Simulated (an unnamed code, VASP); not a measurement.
## TiAl5 in VASP and in the unnamed code

File INCAR:

```
SYSTEM = TiAl5
  PREC = Accurate
  ENCUT = 600
  EDIFF = 1E-6
  ISMEAR = 0
  SIGMA = 0.1
  LREAL = .FALSE.
  LASPH = .TRUE.
  NELM = 60
  ALGO = Fast
  ISIF = 3
  LWAVE = .FALSE.
  LCHARG = .FALSE.
  GGA = PE
  IBRION = 2
  NSW = 45
  EDIFFG = -0.04
  ISYM = 0
```

Contents of KPOINTS:

```
Automatic mesh
0
G
  4 4 3
  0 0 0
```

The input POSCAR:

```
TiAl5
1.0
   -4.0401596814     -3.9515643282     -0.0302578693
    0.0300427000      3.9517794975      4.0407399834
   -4.1481796727      4.0293264503     -4.1483296362
Al Ti
10 2
Direct
    0.4987684083      0.9997525042      0.9998282285
    0.8413528127      0.1571718455      0.6703324400
    0.3382348785      0.1602385668      0.6685352287
    0.6559676009      0.3419579079      0.3294103251
    0.1590927944      0.3389536763      0.3310433384
    0.9985448300      0.4994964277      0.9999017031
    0.8380516426      0.6600812230      0.6685371065
    0.3411332310      0.6572667972      0.6703028052
    0.6592463032      0.8390904537      0.3310640559
    0.1561374865      0.8419618240      0.3293360910
    0.9987225893      0.9995597996      0.9997118467
    0.4986994056      0.4997036352      0.9998206623
```

Input for the unnamed code:

```yaml
crystal:
  lattice:
    - [-4.0401596814, -3.9515643282, -0.0302578693]
    - [0.0300427, 3.9517794975, 4.0407399834]
    - [-4.1481796727, 4.0293264503, -4.1483296362]
  atoms:
    - { symbol: Al, position: [0.4987684083, 0.9997525042, 0.9998282285] }
    - { symbol: Al, position: [0.8413528127, 0.1571718455, 0.67033244] }
    - { symbol: Al, position: [0.3382348785, 0.1602385668, 0.6685352287] }
    - { symbol: Al, position: [0.6559676009, 0.3419579079, 0.3294103251] }
    - { symbol: Al, position: [0.1590927944, 0.3389536763, 0.3310433384] }
    - { symbol: Al, position: [0.99854483, 0.4994964277, 0.9999017031] }
    - { symbol: Al, position: [0.8380516426, 0.660081223, 0.6685371065] }
    - { symbol: Al, position: [0.341133231, 0.6572667972, 0.6703028052] }
    - { symbol: Al, position: [0.6592463032, 0.8390904537, 0.3310640559] }
    - { symbol: Al, position: [0.1561374865, 0.841961824, 0.329336091] }
    - { symbol: Ti, position: [0.9987225893, 0.9995597996, 0.9997118467] }
    - { symbol: Ti, position: [0.4986994056, 0.4997036352, 0.9998206623] }
  symmetry: { detect: false }
basis:
  ecutwfc: 420
kpoints:
  mp_grid: { grid: [4, 4, 3] }
hamiltonian:
  xc: pbe
scf:
  occupations: { method: gaussian, width: 0.1 }
  lower_state_search: "off"
output:
  forces: true
  stress: true
  eigenvalues: true
relax:
  adjacent_minimum: "off"
  f_tol: 0.04
  max_steps: 25
  cell: { stress_tol: 0.3 }
```

Alike in both runs: task relaxation of cell and atoms; functional PBE; k mesh 4 × 4 × 3; occupations gaussian, width 0.1 eV; no spin polarisation.

|  | VASP | unnamed code |
| --- | --- | --- |
| version | VASP 6.6.1 | unnamed code |
| potentials or method | VASP PAW PBE potentials, release 64 (Al, Ti_sv) | scalar-relativistic, plane waves, PAW |
| plane-wave cutoff (eV) | 600 | 420 |
| valence electrons in the cell | 54 | 54 |

The unnamed code gave:

| Quantity | Value |
| --- | --- |
| gap on the k mesh at the Fermi level, each at its own relaxed structure (eV) | none |
| relaxed volume (Å³/atom) | 16.44 |
| relaxed length of the cell vector where the two differ most in proportion (Å) | 5.733 |

**Question.** Which values does VASP return?

**Answer.** gap on the k mesh at the Fermi level, each at its own relaxed structure (eV): none; relaxed volume (Å³/atom): 16.44; relaxed length of the cell vector where the two differ most in proportion (Å): 5.734.

A gap of «none» marks a metal or a gap that the smearing closes.

Cost of the runs:

- unnamed code: 36 s of wall time on 4 threads of an Intel Xeon Platinum 8259CL (Skylake/Cascade Lake), started by `dft run input.yaml --threads 4 --pin off --max-ram 9216MiB --backend cpu --events-out ev --progress --plain --runs-dir out`.

Each time is that of a single run on a host shared with other jobs, which can slow it. The unnamed code's time covers its whole relaxation, of 5 steps. The unnamed code was a development build. These times show the scale of the cost.
